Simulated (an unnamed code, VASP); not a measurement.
**NaCl: VASP beside the unnamed code**

INCAR

```
PREC = Accurate
ENCUT = 520
EDIFF = 1E-6
ISMEAR = 0
SIGMA = 0.01
LREAL = False
LASPH = True
NELM = 80
ALGO = Normal
ISIF = 2
LWAVE = False
LCHARG = False
GGA = PE
NBANDS = 22
```

Contents of KPOINTS:

```
regular mesh
0
Gamma
  6 6 4
```

Contents of POSCAR:

```
NaCl
1.0
    4.8719090942      0.0000000000      0.0000000000
   -2.4359545471      4.2191970405      0.0000000000
    0.0000000000      0.0000000000      5.7682597562
Na Cl
2 2
Direct
    0.3333333333      0.6666666667      0.2500000000
    0.6666666667      0.3333333333      0.7500000000
    0.6666666667      0.3333333333      0.2500000000
    0.3333333333      0.6666666667      0.7500000000
```

Input for the unnamed code:

```yaml
crystal:
  lattice:
    - [4.8719090942, 0.0, 0.0]
    - [-2.4359545471, 4.2191970405, 0.0]
    - [0.0, 0.0, 5.7682597562]
  atoms:
    - { symbol: Na, position: [0.3333333333, 0.6666666667, 0.25] }
    - { symbol: Na, position: [0.6666666667, 0.3333333333, 0.75] }
    - { symbol: Cl, position: [0.6666666667, 0.3333333333, 0.25] }
    - { symbol: Cl, position: [0.3333333333, 0.6666666667, 0.75] }
kpoints:
  mp_grid: { grid: [6, 6, 4] }
hamiltonian:
  xc: pbe
scf:
  occupations: { method: fixed }
  n_extra_bands: 5
output:
  forces: true
  stress: true
  eigenvalues: true
```

Alike in both runs: task single point; functional PBE; k mesh 6 × 6 × 4; no spin polarisation.

```csv
,VASP,unnamed code
version,VASP 6.6.1,unnamed code
potentials or method,"VASP PAW PBE potentials, release 64 (Na_pv, Cl)","plane waves, PAW"
plane-wave cutoff (eV),520,420
occupations,"gaussian, width 0.01 eV",fixed
valence electrons in the cell,28,32
```

The unnamed code gave:

| Quantity | Value |
| --- | --- |
| gap on the k mesh at the Fermi level (eV) | 4.61 |
| pressure (GPa) | -0.9 |
| traceless stress, the component that is largest in VASP (GPa) | -0.10 |

What did VASP give for the same quantities?

gap on the k mesh at the Fermi level (eV): 4.61; pressure (GPa): -1.0; traceless stress, the component that is largest in VASP (GPa): -0.10.

VASP's potentials hold 28 valence electrons a cell and the unnamed code's 32, so a difference there can come from the potentials and not from the codes.

How long it took:

- unnamed code: 1.6 s of wall time on 2 threads of an Arm Neoverse V1, started by `dft run input.yaml --threads 2 --pin off --max-ram 2764MiB --backend cpu --events-out ev --progress --plain --runs-dir out`.

Each time is that of a single run on a host shared with other jobs, which can slow it. A run may also have computed things that aren't shown. The unnamed code was a development build. These times show the scale of the cost.
